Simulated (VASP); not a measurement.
A run of VASP 6.6.1:

The input INCAR:

```
SYSTEM = Ta
PREC = Accurate
ENCUT = 500
EDIFF = 1E-7
ISMEAR = 1
SIGMA = 0.1
LREAL = .False.
LASPH = .True.
NELM = 120
ALGO = Normal
ISIF = 3
LWAVE = .False.
LCHARG = .False.
GGA = PS
IBRION = 2
NSW = 80
EDIFFG = -0.01
GGA_COMPAT = .False.
NELMIN = 4
```

File KPOINTS:

```
Automatic mesh
0
Gamma
  20 20 20
  0 0 0
```

Contents of POSCAR:

```
Ta
1.0
   -1.6512800000      1.6512800000      1.6512800000
    1.6512800000     -1.6512800000      1.6512800000
    1.6512800000      1.6512800000     -1.6512800000
Ta
1
Direct
    0.0000000000      0.0000000000      0.0000000000
```

Potentials or basis: VASP PAW PBE potentials, release 64 (Ta_pv).

Launch:

```sh
$ cat potpaw_PBE.64/Ta_pv/POTCAR > POTCAR
$ mpirun -np 1 vasp_std > vasp.out
```

Hardware: 1 thread of Intel(R) Xeon(R) Processor (Emerald Rapids), on a shared host.

Q: Estimate the wall time of this run.

A: Wall time 57 s on 1 thread of Intel(R) Xeon(R) Processor (Emerald Rapids), with other jobs on the host, peak memory 0.18 GiB. Counts: scf iterations 25, k points 256, ion steps 3.
